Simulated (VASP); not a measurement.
The system is AlGaAs2.

```xyz
4
Lattice="4.0155 0.0000 0.0000 0.0000 4.0155 0.0000 0.0000 0.0000 5.6623" Properties=species:S:1:pos:R:3 pbc="T T T"
Al    0.0000    0.0000    0.0000
As    0.0000    2.0078    1.4115
As    2.0078    0.0000    4.2509
Ga    2.0078    2.0078    2.8312
```

Base run:

| Item | Value |
| --- | --- |
| Program | VASP 6.6.1 |
| Functional | PBEsol |
| Potentials or basis | VASP PAW PBE potentials, release 64 (Al, As, Ga_d) |
| Cutoff | 500 eV |
| k mesh | 5 × 5 × 5 |
| Occupations | gaussian, width 0.01 eV |
| Spin | no spin polarisation |

Its results: band gap on the k mesh 1.00 eV; pressure 0.0 GPa; largest force 0.040 eV/Å.

Q: The run is repeated on the same cell with these changes: k mesh from 5 × 5 × 5 to 4 × 4 × 4; dispersion from none to D3(BJ). What comes out?

A: Band gap on the k mesh 0.99 eV; pressure -1.9 GPa; largest force 0.029 eV/Å.

Several settings changed at once.

Caveats: the PAW data sets were made with another functional, which shifts forces and pressure a little.

A k mesh can miss the band edges.

Wall times with 4 atoms in the input: PBEsol+D3(BJ) single point, 55 s on one MPI rank of Intel Xeon 8481C; PBEsol single point, 56 s on one MPI rank of Intel Xeon (Emerald Rapids). Launch command: `mpirun -np 1 vasp_std > vasp.out`. This isn't a like-for-like benchmark. The hosts were shared, so the times are rough.
